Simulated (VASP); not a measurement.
# GdN (Fm-3m) in VASP: vibrations by perturbation theory with PBE

Aim: the vibrations by perturbation theory of GdN with PBE.

Program: VASP 6.6.1. These are calculated values, not measurements. Logs are shortened: lines on timing, memory, paths and dates and some standing lists are left out, and cuts for length are marked.

## Step 1: The cell of the first run

The structure is cubic, space group Fm-3m (No. 225). The conventional cell has a = 4.980 Å, b = 4.980 Å, c = 4.980 Å, α = 90.00°, β = 90.00°, γ = 90.00°. Gd (site symmetry m-3m) has 6 N at 2.49 Å within 3.3 Å. N (site symmetry m-3m) has 6 Gd at 2.49 Å within 3.3 Å.

## Step 2: Vibrations by perturbation theory, PBE, collinear spin, ferromagnetic start

Input file INCAR:

```
  PREC = Accurate
  ENCUT = 600
  EDIFF = 1E-8
  ISMEAR = -1
  SIGMA = 0.05
  LREAL = F
  LASPH = T
  NELM = 200
  ALGO = Normal
  ISIF = 2
  LWAVE = F
  LCHARG = T
  ISPIN = 2
  MAGMOM = 7 0
  LORBIT = 11
  LMAXMIX = 6
  GGA = PE
  NBANDS = 22
  IBRION = 8
  NSW = 1
  GGA_COMPAT = F
```

Input file KPOINTS:

```
regular mesh
0
Gamma
  4 4 4
```

Input file POSCAR:

```
GdN
1.0
    0.0000000000      2.4900000000      2.4900000000
    2.4900000000      0.0000000000      2.4900000000
    2.4900000000      2.4900000000      0.0000000000
Gd N
1 1
Direct
    0.0000000000      0.0000000000      0.0000000000
    0.5000000000      0.5000000000      0.5000000000
```

Potentials or basis: VASP PAW PBE potentials, release 64 (Gd, N).

Command:

```sh
> cat potpaw_PBE.64/Gd/POTCAR potpaw_PBE.64/N/POTCAR > POTCAR
> mpirun -np 1 vasp_std > vasp.out
```

OUTCAR:

```text
PREC = Accurate
   ENCUT = 600
   EDIFF = 1E-8
   ISMEAR = -1
   LREAL = F
   LASPH = T
   NELM = 200
   ISIF = 2
   ISPIN = 2
   LORBIT = 11
   GGA = PE
   IBRION = 8
   NSW = 1

 ion  position               nearest neighbor table
   1  0.000  0.000  0.000-   2 2.49   2 2.49   2 2.49   2 2.49   2 2.49   2 2.49
   2  0.500  0.500  0.500-   1 2.49   1 2.49   1 2.49   1 2.49   1 2.49   1 2.49

  LATTYP: Found a face centered cubic cell.
 ALAT       =     4.9800000000

  Lattice vectors:

 A1 = (   0.0000000000,   2.4900000000,   2.4900000000)
 A2 = (   2.4900000000,   0.0000000000,   2.4900000000)
 A3 = (   2.4900000000,   2.4900000000,   0.0000000000)

Analysis of symmetry for initial positions (statically):
=====================================================================
 Subroutine PRICEL returns:
 Original cell was already a primitive cell.

 Routine SETGRP: Setting up the symmetry group for a
 face centered cubic supercell.

 Subroutine GETGRP returns: Found 48 space group operations
 (whereof 48 operations were pure point group operations)
 out of a pool of 48 trial point group operations.

The static configuration has the point symmetry O_h .

Analysis of symmetry for dynamics (positions and initial velocities):
=====================================================================
 Subroutine PRICEL returns:
 Original cell was already a primitive cell.

 Routine SETGRP: Setting up the symmetry group for a
 face centered cubic supercell.

 Subroutine GETGRP returns: Found 48 space group operations
 (whereof 48 operations were pure point group operations)
 out of a pool of 48 trial point group operations.

The dynamic configuration has the point symmetry O_h .

Analysis of structural, dynamic, and magnetic symmetry:
=====================================================================
 Subroutine PRICEL returns:
 Original cell was already a primitive cell.

 Routine SETGRP: Setting up the symmetry group for a
 face centered cubic supercell.

 Subroutine GETGRP returns: Found 48 space group operations
 (whereof 48 operations were pure point group operations)
 out of a pool of 48 trial point group operations.

The overall configuration has the point symmetry O_h .

 Subroutine INISYM returns: Found 48 space group operations
 (whereof 48 operations are pure point group operations),
 and found     1 'primitive' translations

----------------------------------------------------------------------------------------

                                     Primitive cell

  volume of cell :      30.8765

  direct lattice vectors                    reciprocal lattice vectors
     0.000000000  2.490000000  2.490000000    -0.200803213  0.200803213  0.200803213
     2.490000000  0.000000000  2.490000000     0.200803213 -0.200803213  0.200803213
     2.490000000  2.490000000  0.000000000     0.200803213  0.200803213 -0.200803213

  length of vectors
     3.521391770  3.521391770  3.521391770     0.347801367  0.347801367  0.347801367

  position of ions in fractional coordinates (direct lattice)
     0.000000000  0.000000000  0.000000000
     0.500000000  0.500000000  0.500000000

  ion indices of the primitive-cell ions
   primitive index   ion index
                 1           1
                 2           2

----------------------------------------------------------------------------------------

 KPOINTS: regular mesh

Automatic generation of k-mesh.
 Grid dimensions read from file:
 generate k-points for:    4    4    4

 Generating k-lattice:

  Cartesian coordinates                     Fractional coordinates (reciprocal lattice)
    -0.050200803  0.050200803  0.050200803     0.250000000  0.000000000  0.000000000
     0.050200803 -0.050200803  0.050200803     0.000000000  0.250000000  0.000000000
     0.050200803  0.050200803 -0.050200803     0.000000000  0.000000000  0.250000000

  Length of vectors
     0.086950342  0.086950342  0.086950342

  Shift w.r.t. Gamma in fractional coordinates (k-lattice)
     0.000000000  0.000000000  0.000000000

 Subroutine IBZKPT returns following result:
 ===========================================

 Found      8 irreducible k-points:

 Following reciprocal coordinates:
            Coordinates               Weight
  0.000000  0.000000  0.000000      1.000000
[... 39 lines left out ...]
   EFERMI =   0.00;   METHOD = LEGACY
   ISMEAR =    -1;   SIGMA  =   0.05  broadening in eV -4-tet -1-fermi 0-gaus
   EFERMI_NEDOS =   21; number of points for ismear=-14 and -15
   IALGO  =     38    algorithm
   IMIX   =      4    mixing-type and parameters
     AMIX     =   0.40;   BMIX     =  1.00
     AMIX_MAG =   1.60;   BMIX_MAG =  1.00
  volume/ion in A,a.u.               =      15.44       104.18
  Fermi-wavevector in a.u.,A,eV,Ry     =   1.484026  2.804402 29.964551  2.202332
  Thomas-Fermi vector in A             =   2.597614
   LORBIT       =     11    0 simple, 1 ext, 2 COOP (PROOUT), +10 PAW based schemes
   GGA     = PE    functional components
   LHFCALC =     F    Hartree Fock is set to
   AEXX    =    0.0000 exact exchange contribution
   IVDW    =     0    specifies the selected vdW correction
   LEPSILON=     F    determine dielectric tensor
   LRPA    =     F    only Hartree local field effects (RPA)
 spin polarized calculation
  energy-cutoff  :      600.00
  volume of cell :       30.88
 maximum number of plane-waves:      1056
   NGX = 13   NGY = 13   NGZ = 13

--------------------------------------- Ionic step        1  -------------------------------------------

 number of electron      23.0000006 magnetization       6.9983964

 Free energy of the ion-electron system (eV)
  ---------------------------------------------------
  ext. energy  EPLUGINS =         0.00000000
  ---------------------------------------------------
  free energy    TOTEN  =       -23.18690698 eV

  energy without entropy =      -23.18621037  energy(sigma->0) =      -23.18655868

 E-fermi :   3.9814     XC(G=0): -11.5939

 val. band max:        3.7643597323   @ k =   0.5000   0.5000   0.0000
 cond. band min:       4.1826251738   @ k =   0.5000   0.5000   0.0000
 fundamental gap:      0.4182654415
 Fermi energy:         3.9814455176

 spin component 1

 k-point     1 :       0.0000    0.0000    0.0000
  band No.  band energies     occupation
      1     -39.8121      1.00000
      2     -16.8074      1.00000
      3     -16.8074      1.00000
      4     -16.8074      1.00000
      5      -9.1108      1.00000
      6       0.3443      1.00000
[... 189 lines left out ...]
     21      15.4818      0.00000
     22      17.2211      0.00000
 Fermi energy:         3.9814455176

 spin component 2

 k-point     1 :       0.0000    0.0000    0.0000
  band No.  band energies     occupation
      1     -36.7147      1.00000
      2     -14.5612      1.00000
      3     -14.5612      1.00000
      4     -14.5612      1.00000
      5      -9.1062      1.00000
      6       3.0779      1.00000
[... 189 lines left out ...]
     21      16.2865      0.00000
     22      18.2071      0.00000

------------------------ aborting loop because EDIFF is reached ----------------------------------------

  FORCE on cell =-STRESS in cart. coord.  units (eV):
  Direction    XX          YY          ZZ          XY          YZ          ZX
  --------------------------------------------------------------------------------------
  -------------------------------------------------------------------------------------
  Total        0.1054699      0.1054699      0.1054699     -0.0000000      0.0000000     -0.0000000
  in kB        5.4728205      5.4728205      5.4728205     -0.0000000      0.0000000     -0.0000000
  external PRESSURE =       5.4728205 kB  Pullay stress =       0.0000000 kB

 VOLUME and BASIS-vectors are now :
 -----------------------------------------------------------------------------
  energy-cutoff  :      600.00
  volume of cell :       30.88
      direct lattice vectors                 reciprocal lattice vectors
     0.000000000  2.490000000  2.490000000    -0.200803213  0.200803213  0.200803213
     2.490000000  0.000000000  2.490000000     0.200803213 -0.200803213  0.200803213
     2.490000000  2.490000000  0.000000000     0.200803213  0.200803213 -0.200803213

 POSITION                                       TOTAL-FORCE (eV/Angst)
 -----------------------------------------------------------------------------------
      0.00000      0.00000      0.00000         0.000000     -0.000000     -0.000000
      2.49000      2.49000      2.49000        -0.000000      0.000000      0.000000
 -----------------------------------------------------------------------------------
    total drift:                                0.000000      0.000000      0.000000

  FREE ENERGIE OF THE ION-ELECTRON SYSTEM (eV)
  ---------------------------------------------------
  free  energy   TOTEN  =       -23.1869069825 eV

  energy  without entropy=      -23.1862103687  energy(sigma->0) =      -23.18655868

[... ionic steps 2 to 3 ...]

--------------------------------------- Ionic step        4  -------------------------------------------

------------------------ aborting loop because EDIFF is reached ----------------------------------------

[... ionic steps 5 to 6 ...]

--------------------------------------- Ionic step        7  -------------------------------------------

 Free energy of the ion-electron system (eV)
  ---------------------------------------------------
  ---------------------------------------------------
  free energy    TOTEN  =        -0.23416576 eV

  energy without entropy =       -0.23416576

------------------------ aborting loop because EDIFF is reached ----------------------------------------

 INTERNAL STRAIN TENSOR  FOR ION    2  DIRECTION 1   (eV/Angst):
 -----------------------------------------------------------------------------
    -0.04065 -0.00000  0.00000
    -0.00000 -0.01171  0.00000
     0.00000  0.00000 -0.01171

 INTERNAL STRAIN TENSOR FOR ION    2 for displacements in x,y,z  (eV/Angst):
          X           Y           Z          XY          YZ          ZX
  --------------------------------------------------------------------------------
  x     0.00000     0.00000     0.00000     0.00000     0.00000     0.00000
  y     0.00000     0.00000     0.00000     0.00000     0.00000     0.00000
  z     0.00000     0.00000     0.00000     0.00000     0.00000     0.00000

 SECOND DERIVATIVES (NOT SYMMETRIZED)
 ------------------------------------
               1X          1Y          1Z          2X          2Y          2Z
  1X    -0.788310    0.000000    0.000000    0.788310    0.000000    0.000000
  1Y     0.000000   -0.788310    0.000000    0.000000    0.788310    0.000000
  1Z     0.000000    0.000000   -0.788310    0.000000    0.000000    0.788310
  2X     0.590501    0.000000    0.000000   -0.590501    0.000000    0.000000
  2Y     0.000000    0.590501    0.000000    0.000000   -0.590501    0.000000
  2Z     0.000000    0.000000    0.590501    0.000000    0.000000   -0.590501

 Eigenvectors and eigenvalues of the dynamical matrix
 ----------------------------------------------------

   1 f  =    3.399397 THz    21.359042 2PiTHz  113.391685 cm-1    14.058771 meV
             X         Y         Z           dx          dy          dz
      0.000000  0.000000  0.000000     0.328325    0.000000    0.000000
      2.490000  2.490000  2.490000    -0.944565    0.000000   -0.000000
[... 21 lines left out ...]
   6 f/i=    0.151544 THz     0.952180 2PiTHz    5.054969 cm-1     0.626736 meV
             X         Y         Z           dx          dy          dz
      0.000000  0.000000  0.000000     0.899144    0.204049   -0.205200
      2.490000  2.490000  2.490000     0.312537    0.070926   -0.071326

--------------------------------------------------------------------------------------------------------

 ELASTIC MODULI CONTR FROM IONIC RELAXATION (kBar)
 Direction    XX          YY          ZZ          XY          YZ          ZX
 --------------------------------------------------------------------------------
 XX           0.0000      0.0000      0.0000      0.0000      0.0000      0.0000
 YY           0.0000      0.0000      0.0000      0.0000      0.0000      0.0000
 ZZ           0.0000      0.0000      0.0000      0.0000      0.0000      0.0000
 XY           0.0000      0.0000      0.0000      0.0000      0.0000      0.0000
 YZ           0.0000      0.0000      0.0000      0.0000      0.0000      0.0000
 ZX           0.0000      0.0000      0.0000      0.0000      0.0000      0.0000
 --------------------------------------------------------------------------------

 total charge

# of ion       s       p       d       f       tot
--------------------------------------------------
    1        2.034   5.664   0.532   7.001  15.231
    2        1.246   2.380   0.000   0.000   3.626
--------------------------------------------------
tot          3.279   8.044   0.532   7.001  18.857

 magnetization (x)

# of ion       s       p       d       f       tot
--------------------------------------------------
    1       -0.006  -0.080   0.086   6.801   6.802
    2       -0.008  -0.082   0.000   0.000  -0.089
--------------------------------------------------
tot         -0.013  -0.161   0.086   6.801   6.713
```

Run time: 5.3 min. Hardware: 1 thread of Intel Xeon 8481C, shared host; peak memory 0.24 GiB.

Results:

| Property | Result |
| --- | --- |
| Net moment | 7.00 μB per cell |
| Site moments | Gd +6.80; N -0.09 μB |
| Valence electrons inside the program's atomic spheres | Gd 15.23; N 3.63 |
| Highest phonon frequency at Γ | 113 cm⁻¹ |

Phonon frequencies in cm⁻¹ (negative: imaginary):
```csv
q point,frequencies
"(0.000, 0.000, 0.000)",-5 -5 -5 113 113 113
```

Caveat: the k points lie up to 0.55 Å⁻¹ apart; spin-orbit coupling is left out, which moves the levels of the heavy elements; a cell with one magnetic atom can't hold antiferromagnetic order, which such compounds often take; semilocal functionals describe open f shells poorly, which spoils levels, moments and volumes. The state reached can hang on the start; a lower one may exist.
